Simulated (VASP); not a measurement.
# Ni2AsPC (P1) in VASP: single point with r2SCAN

Aim: the single point of Ni2AsPC with r2SCAN.

Program: VASP 6.6.1. These are calculated values, not measurements. Logs are shortened: lines on timing, memory, paths and dates and some standing lists are left out, and cuts for length are marked.

## Step 1: The cell of the first run

The typed cell holds 5 atoms: a = 3.493 Å, b = 3.521 Å, c = 4.957 Å, α = 71.48°, β = 68.67°, γ = 91.54°.

## Step 2: Single point, r2SCAN

Input file POSCAR:

```
Ni2AsPC
1.0
   -0.0467000000      3.4924290000     -0.0421110000
    3.5204190000     -0.0467000000      0.0567860000
    1.6679650000      1.7739550000     -4.3181330000
C Ni P As
1 2 1 1
Direct
    0.0146380000      0.9649750000      0.9957660000
    0.7622470000      0.2522750000      0.4707510000
    0.2564990000      0.7695300000      0.5289890000
    0.3791230000      0.4052680000      0.2616920000
    0.6738960000      0.6449800000      0.7390260000
```

Input file INCAR.step1:

```
SYSTEM = Ni2AsPC
ALGO = Normal
EDIFF = 1E-5
ENCUT = 580
GGA = PE
GGA_COMPAT = .FALSE.
ISMEAR = 1
LASPH = .TRUE.
LCHARG = .FALSE.
LREAL = .FALSE.
LWAVE = .TRUE.
NBANDS = 25
NELM = 120
PREC = Accurate
SIGMA = 0.0293
```

Input file INCAR.step2:

```
SYSTEM = Ni2AsPC
ALGO = Normal
EDIFF = 1E-6
ENCUT = 580
GGA_COMPAT = .FALSE.
ISIF = 2
ISMEAR = 1
ISTART = 1
LASPH = .TRUE.
LCHARG = .TRUE.
LELF = .TRUE.
LMIXTAU = .TRUE.
LREAL = .FALSE.
LVHAR = .TRUE.
LWAVE = .FALSE.
METAGGA = R2SCAN
NBANDS = 25
NELM = 120
PREC = Accurate
SIGMA = 0.0293
```

Input file KPOINTS:

```
Automatic mesh
0
Gamma
  6 6 4
  0.5 0 0.5
```

Potentials or basis: VASP PAW PBE potentials, release 64 (C, Ni, P, As).

Launch:

```console
cat potpaw_PBE.64/C/POTCAR potpaw_PBE.64/Ni/POTCAR potpaw_PBE.64/P/POTCAR potpaw_PBE.64/As/POTCAR > POTCAR
cp INCAR.step1 INCAR
mpirun -np 1 vasp_std > vasp.out
cp INCAR.step2 INCAR
mpirun -np 1 vasp_std > vasp.out
```

OUTCAR:

```text
SYSTEM = Ni2AsPC
   EDIFF = 1E-6
   ENCUT = 580
   ISIF = 2
   ISMEAR = 1
   ISTART = 1
   LASPH = .TRUE.
   LREAL = .FALSE.
   METAGGA = R2SCAN
   NELM = 120
   PREC = Accurate

 ion  position               nearest neighbor table
   1  0.015  0.965  0.996-   3 2.48
   2  0.762  0.252  0.471-   4 1.96   4 1.99   5 2.07   5 2.16   3 2.29   3 2.48   3 2.58   3 2.63

   3  0.256  0.770  0.529-   5 1.88   5 2.06   4 2.07   4 2.15   2 2.29   2 2.48   1 2.48   2 2.58
                             2 2.63
   4  0.379  0.405  0.262-   2 1.96   2 1.99   3 2.07   3 2.15   5 2.26
   5  0.674  0.645  0.739-   3 1.88   3 2.06   2 2.07   2 2.16   4 2.26

  LATTYP: Found a triclinic cell.
 ALAT       =     3.4929950682
 B/A-ratio  =     1.4007608212
 C/A-ratio  =     1.4076949728
 COS(alpha) =     0.0011589224
 COS(beta)  =     0.3436128263
 COS(gamma) =     0.6945953669

  Lattice vectors:

 A1 = (   0.0467000000,  -3.4924290000,   0.0421110000)
 A2 = (  -3.4737190000,  -3.4457290000,  -0.0146750000)
 A3 = (   1.7146650000,  -1.7184740000,  -4.2760220000)

Analysis of symmetry for initial positions (statically):
=====================================================================
 Subroutine PRICEL returns:
 Original cell was already a primitive cell.

 Routine SETGRP: Setting up the symmetry group for a
 triclinic supercell.

 Subroutine GETGRP returns: Found  1 space group operations
 (whereof  1 operations were pure point group operations)
 out of a pool of  2 trial point group operations.

The static configuration has the point symmetry C_1 .

Analysis of symmetry for dynamics (positions and initial velocities):
=====================================================================
 Subroutine PRICEL returns:
 Original cell was already a primitive cell.

 Routine SETGRP: Setting up the symmetry group for a
 triclinic supercell.

 Subroutine GETGRP returns: Found  1 space group operations
 (whereof  1 operations were pure point group operations)
 out of a pool of  2 trial point group operations.

The dynamic configuration has the point symmetry C_1 .

 Subroutine INISYM returns: Found  1 space group operations
 (whereof  1 operations are pure point group operations),
 and found     1 'primitive' translations

----------------------------------------------------------------------------------------

                                     Primitive cell

  volume of cell :      53.1505

  direct lattice vectors                    reciprocal lattice vectors
    -0.046700000  3.492429000 -0.042111000     0.001898780  0.287793493  0.118963405
     3.520419000 -0.046700000  0.056786000     0.282331929  0.005115601  0.111157906
     1.667965000  1.773955000 -4.318133000     0.003694315 -0.002739327 -0.231279920

  length of vectors
     3.492995068  3.521186657  4.957347697     0.311417712  0.303469220  0.231325643

  position of ions in fractional coordinates (direct lattice)
     0.014638000  0.964975000  0.995766000
     0.762247000  0.252275000  0.470751000
     0.256499000  0.769530000  0.528989000
     0.379123000  0.405268000  0.261692000
     0.673896000  0.644980000  0.739026000

  ion indices of the primitive-cell ions
   primitive index   ion index
                 1           1
                 2           2
                 3           3
                 4           4
                 5           5

----------------------------------------------------------------------------------------

 KPOINTS: Automatic mesh

Automatic generation of k-mesh.
 Grid dimensions read from file:
 generate k-points for:    6    6    4

 Generating k-lattice:

  Cartesian coordinates                     Fractional coordinates (reciprocal lattice)
     0.000316463  0.047965582  0.019827234     0.166666667 -0.000000000  0.000000000
     0.047055321  0.000852600  0.018526318    -0.000000000  0.166666667  0.000000000
     0.000923579 -0.000684832 -0.057819980     0.000000000  0.000000000  0.250000000

  Length of vectors
     0.051902952  0.050578203  0.057831411

  Shift w.r.t. Gamma in fractional coordinates (k-lattice)
     0.500000000  0.000000000  0.500000000

 Subroutine IBZKPT returns following result:
 ===========================================

 Found     72 irreducible k-points:

 Following reciprocal coordinates:
            Coordinates               Weight
  0.083333  0.000000  0.125000      2.000000
  0.250000 -0.000000  0.125000      2.000000
  0.416667 -0.000000  0.125000      2.000000
 -0.416667 -0.000000  0.125000      2.000000
 -0.250000  0.000000  0.125000      2.000000
 -0.083333  0.000000  0.125000      2.000000
[... 16 lines left out ...]
 -0.250000  0.500000  0.125000      2.000000
 -0.083333  0.500000  0.125000      2.000000
 [... further k-points ...]
   k-points           NKPTS =     72   k-points in BZ     NKDIM =     72   number of bands    NBANDS=     25
   number of dos      NEDOS =    301   number of ions     NIONS =      5
   total plane-waves  NPLWV =  31360
   dimension x,y,z NGX =    28 NGY =   28 NGZ =   40
   dimension x,y,z NGXF=    56 NGYF=   56 NGZF=   80
   ions per type =               1   2   1   1
   NGX,Y,Z   is equivalent  to a cutoff of  13.33, 13.22, 13.41 a.u.
   NGXF,Y,Z  is equivalent  to a cutoff of  26.65, 26.44, 26.83 a.u.
 SYSTEM =  Ni2AsPC
   PREC   = accura    normal or accurate (medium, high low for compatibility)
   ISTART =      1    job   : 0-new  1-cont  2-samecut
   ICHARG =      0    charge: 1-file 2-atom 10-const
   ISPIN  =      1    spin polarized calculation?
   LNONCOLLINEAR =      F non collinear calculations
   LSORBIT =      F    spin-orbit coupling
   LASPH  =      T    aspherical Exc in radial PAW
   ENCUT  =  580.0 eV  42.63 Ry    6.53 a.u.   6.86  6.91  9.73*2*pi/ulx,y,z
   NELM   =    120;   NELMIN=  2; NELMDL=  0     # of ELM steps
   EDIFF  = 0.1E-05   stopping-criterion for ELM
   LREAL  =      F    real-space projection
   EDIFFG = 0.1E-04   stopping-criterion for IOM
   NSW    =      0    number of steps for IOM
   IBRION =     -1    ionic relax: 0-MD 1-quasi-New 2-CG
   NFREE  =      0    steps in history (QN), initial steepest desc. (CG)
   ISIF   =      2    stress and relaxation
   ISYM   =      2    0-nonsym 1-usesym 2-fastsym
   POTIM  = 0.5000    time-step for ionic-motion
   TEBEG  =    0.0;   TEEND  =   0.0 temperature during run
   PSTRESS=    0.0 pullay stress
   NELECT =      34.0000    total number of electrons
   NUPDOWN=      -1.0000    fix difference up-down
   EMIN   =  10.00;   EMAX   =-10.00  energy-range for DOS
   EFERMI =   0.00;   METHOD = LEGACY
   ISMEAR =     1;   SIGMA  =   0.03  broadening in eV -4-tet -1-fermi 0-gaus
   EFERMI_NEDOS =   21; number of points for ismear=-14 and -15
   IALGO  =     38    algorithm
   IMIX   =      4    mixing-type and parameters
     AMIX     =   0.40;   BMIX     =  1.00
     AMIX_MAG =   1.60;   BMIX_MAG =  1.00
  volume/ion in A,a.u.               =      10.63        71.74
  Fermi-wavevector in a.u.,A,eV,Ry     =   1.410584  2.665616 27.072137  1.989746
  Thomas-Fermi vector in A             =   2.532522
   LORBIT       =      0    0 simple, 1 ext, 2 COOP (PROOUT), +10 PAW based schemes
   METAGGA = R2SCAN    functional components
   LHFCALC =     F    Hartree Fock is set to
   AEXX    =    0.0000 exact exchange contribution
   IVDW    =     0    specifies the selected vdW correction
   LEPSILON=     F    determine dielectric tensor
   LRPA    =     F    only Hartree local field effects (RPA)
 non-spin polarized calculation
 Methfessel and Paxton  Order N= 1 SIGMA  =   0.03
  energy-cutoff  :      580.00
  volume of cell :       53.15
 maximum number of plane-waves:      1702
   NGX = 13   NGY = 13   NGZ = 19

 number of electron      33.9999994 magnetization

 Free energy of the ion-electron system (eV)
  ---------------------------------------------------
  ext. energy  EPLUGINS =         0.00000000
  ---------------------------------------------------
  free energy    TOTEN  =       -49.18660972 eV

  energy without entropy =      -49.18659848  energy(sigma->0) =      -49.18660597

 E-fermi :  10.4751     XC(G=0): -13.4988

 val. band max:       10.4714436590   @ k =  -0.4167   0.0000   0.3750
 cond. band min:      10.4804685369   @ k =  -0.2500   0.1667   0.1250
 fundamental gap:      0.0090248779
 Fermi energy:        10.4751240173

 k-point     1 :       0.0833    0.0000    0.1250
  band No.  band energies     occupation
      1      -6.5578      2.00000
      2      -1.4781      2.00000
      3       0.4395      2.00000
      4       2.9523      2.00000
      5       4.0162      2.00000
      6       4.3656      2.00000
[... 17 lines left out ...]
     24      17.5378      0.00000
     25      21.7596      0.00000

 k-point     2 :       0.2500   -0.0000    0.1250
  band No.  band energies     occupation
      1      -5.9965      2.00000
      2      -1.2395      2.00000
      3       0.3838      2.00000
      4       1.8161      2.00000
      5       4.0659      2.00000
      6       4.2172      2.00000
[... 17 lines left out ...]
     24      18.9906      0.00000
     25      21.1471      0.00000

 k-point     3 :       0.4167   -0.0000    0.1250
  band No.  band energies     occupation
      1      -4.8750      2.00000
      2      -1.8993      2.00000
      3      -0.7590      2.00000
      4       2.4223      2.00000
      5       3.8211      2.00000
      6       4.1943      2.00000
[... 17 lines left out ...]
     24      18.7768      0.00000
     25      19.5360      0.00000

 k-point     4 :      -0.4167   -0.0000    0.1250
  band No.  band energies     occupation
      1      -4.3455      2.00000
      2      -2.7342      2.00000
      3      -1.0323      2.00000
      4       2.5159      2.00000
      5       4.2431      2.00000
      6       4.3172      2.00000
[... 17 lines left out ...]
     24      18.3178      0.00000
     25      18.5506      0.00000

 k-point     5 :      -0.2500    0.0000    0.1250
  band No.  band energies     occupation
      1      -5.5271      2.00000
      2      -2.4582      2.00000
      3      -0.0686      2.00000
      4       2.5158      2.00000
      5       4.1299      2.00000
      6       4.6278      2.00000
[... 17 lines left out ...]
     24      18.5353      0.00000
     25      19.3632      0.00000

 k-point     6 :      -0.0833    0.0000    0.1250
  band No.  band energies     occupation
      1      -6.3933      2.00000
      2      -2.0772      2.00000
      3       0.4775      2.00000
      4       3.1452      2.00000
      5       4.0794      2.00000
      6       4.4802      2.00000
[... 17 lines left out ...]
     24      17.6966      0.00000
     25      20.3703      0.00000
[... 393 lines left out ...]
 k-point    21 :       0.4167    0.5000    0.1250
  band No.  band energies     occupation
      1      -3.6314      2.00000
      2      -1.2982      2.00000
      3      -0.1950      2.00000
      4       1.6412      2.00000
      5       2.5103      2.00000
      6       3.9991      2.00000
[... 17 lines left out ...]
     24      21.1022      0.00000
     25      21.4909      0.00000

 k-point    22 :      -0.4167    0.5000    0.1250
  band No.  band energies     occupation
      1      -3.5895      2.00000
      2      -1.3672      2.00000
      3      -0.2080      2.00000
      4       1.6521      2.00000
      5       2.5492      2.00000
      6       3.9450      2.00000
[... 17 lines left out ...]
     24      20.8812      0.00000
     25      22.3366      0.00000

 k-point    23 :      -0.2500    0.5000    0.1250
  band No.  band energies     occupation
      1      -4.1909      2.00000
      2      -1.9031      2.00000
      3      -0.7158      2.00000
      4       2.7397      2.00000
      5       3.1639      2.00000
      6       3.5722      2.00000
[... 17 lines left out ...]
     24      19.6964      0.00000
     25      21.0408      0.00000

 k-point    24 :      -0.0833    0.5000    0.1250
  band No.  band energies     occupation
      1      -4.6536      2.00000
      2      -2.3867      2.00000
      3      -1.0394      2.00000
      4       2.7341      2.00000
      5       3.6492      2.00000
      6       4.3684      2.00000
[... 17 lines left out ...]
     24      18.6747      0.00000
     25      19.6384      0.00000

 [... further k-points ...]

------------------------ aborting loop because EDIFF is reached ----------------------------------------

  FORCE on cell =-STRESS in cart. coord.  units (eV):
  Direction    XX          YY          ZZ          XY          YZ          ZX
  --------------------------------------------------------------------------------------
  -------------------------------------------------------------------------------------
  Total       15.8157698     33.6631380     16.5341136      0.7354611      3.4268070      0.9305860
  in kB      476.7535625   1014.7480146    498.4074545     22.1698782    103.2983185     28.0517597
  external PRESSURE =     663.3030105 kB  Pullay stress =       0.0000000 kB

 VOLUME and BASIS-vectors are now :
 -----------------------------------------------------------------------------
  energy-cutoff  :      580.00
  volume of cell :       53.15
      direct lattice vectors                 reciprocal lattice vectors
    -0.046700000  3.492429000 -0.042111000     0.001898780  0.287793493  0.118963405
     3.520419000 -0.046700000  0.056786000     0.282331929  0.005115601  0.111157906
     1.667965000  1.773955000 -4.318133000     0.003694315 -0.002739327 -0.231279920

 POSITION                                       TOTAL-FORCE (eV/Angst)
 -----------------------------------------------------------------------------------
      5.05734      1.77250     -4.24567        -1.204300     -0.083959      0.034880
      1.63771      3.48540     -2.05054         1.729008      0.933192      0.667071
      3.57942      1.79827     -2.25135         0.442719      3.786756      3.587332
      1.84550      1.76936     -1.12297         0.215255     -0.461937      4.994383
      3.47180      3.63441     -3.18297        -1.182681     -4.174052     -9.283666
 -----------------------------------------------------------------------------------
    total drift:                               -0.001576     -0.001781     -0.001365

  FREE ENERGIE OF THE ION-ELECTRON SYSTEM (eV)
  ---------------------------------------------------
  free  energy   TOTEN  =       -49.1866097230 eV

  energy  without entropy=      -49.1865984789  energy(sigma->0) =      -49.18660597
```

It took 13 min on 1 thread of Intel Xeon 8481C, shared host; peak memory 0.26 GiB.

What came out:

- Free energy: -49.1866 eV
- Pressure: 66.3 GPa
- Largest force: 10.247 eV/Å
- Band gap on the k mesh: zero (bands 17 and 18 overlap by 1.93 eV)

Forces in eV/Å, atoms in the order of the input:
```
C   -1.204 -0.084  0.035
Ni   1.729  0.933  0.667
Ni   0.443  3.787  3.587
P    0.215 -0.462  4.994
As  -1.183 -4.174 -9.284
```

Stress tensor (GPa, compression positive):
```
 47.68   2.22   2.81
  2.22 101.47  10.33
  2.81  10.33  49.84
```

Caveat: the k points lie up to 0.36 Å⁻¹ apart, too coarse for converged energies and pressures of a metal; the PAW data sets were made with another functional, which shifts forces and pressure a little.
